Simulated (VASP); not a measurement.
Here is a VASP 6.6.1 calculation.

POSCAR

```
W
1.0
    0.0000000000      2.0062760965      2.0062760965
    2.0062760965      0.0000000000      2.0062760965
    2.0062760965      2.0062760965      0.0000000000
W
1
Direct
    0.0000000000      0.0000000000      0.0000000000
```

File INCAR.step1:

```
  PREC = Accurate
  ENCUT = 550
  ISMEAR = -1
  SIGMA = 0.1
  LREAL = False
  LASPH = True
  NELM = 120
  GGA = PE
  ALGO = Normal
  EDIFF = 1E-5
  LWAVE = True
  LCHARG = False
  GGA_COMPAT = False
  IBRION = 2
  ISIF = 3
  EDIFFG = -0.005
  NELMIN = 4
  NSW = 100
```

The input INCAR.step2:

```
  PREC = Accurate
  ENCUT = 550
  EDIFF = 1E-7
  ISMEAR = -1
  SIGMA = 0.1
  LREAL = False
  LASPH = True
  NELM = 120
  ALGO = Normal
  ISIF = 3
  LWAVE = False
  LCHARG = False
  METAGGA = R2SCAN
  LMIXTAU = True
  IVDW = 13
  VDW_S6 = 1.0
  VDW_S8 = 0.6018749
  VDW_A1 = 0.51559235
  VDW_A2 = 5.77342911
  IBRION = 2
  NSW = 80
  EDIFFG = -0.03
  ISTART = 1
  GGA_COMPAT = False
  NELMIN = 4
```

KPOINTS

```
regular mesh
0
Gamma
  10 10 10
```

Potentials or basis: VASP PAW PBE potentials, release 64 (W_sv).

Run with:

```sh
$ cat potpaw_PBE.64/W_sv/POTCAR > POTCAR
$ cp INCAR.step1 INCAR
$ mpirun -np 1 vasp_std > vasp.out
$ cp INCAR.step2 INCAR
$ mpirun -np 1 vasp_std > vasp.out
```

Estimate the band gap on the k mesh.

zero (bands 7 and 8 overlap by 3.69 eV).

What does it give for the relaxed cell?

a = 2.841 Å, b = 2.841 Å, c = 2.841 Å, α = 60.00°, β = 60.00°, γ = 60.00°.

Final structure:
```
W
1.0
     0.00000    2.00876    2.00876
     2.00876    0.00000    2.00876
     2.00876    2.00876    0.00000
W
1
Direct
  0.00000 0.00000 0.00000
```

Caveat: spin-orbit coupling is left out, which moves the levels of the heavy elements.

Timing: the r2SCAN+D4 cell relaxation behind this took 99 s of wall time on one MPI rank of Intel Xeon 8481C. The host was shared, so the time is rough.
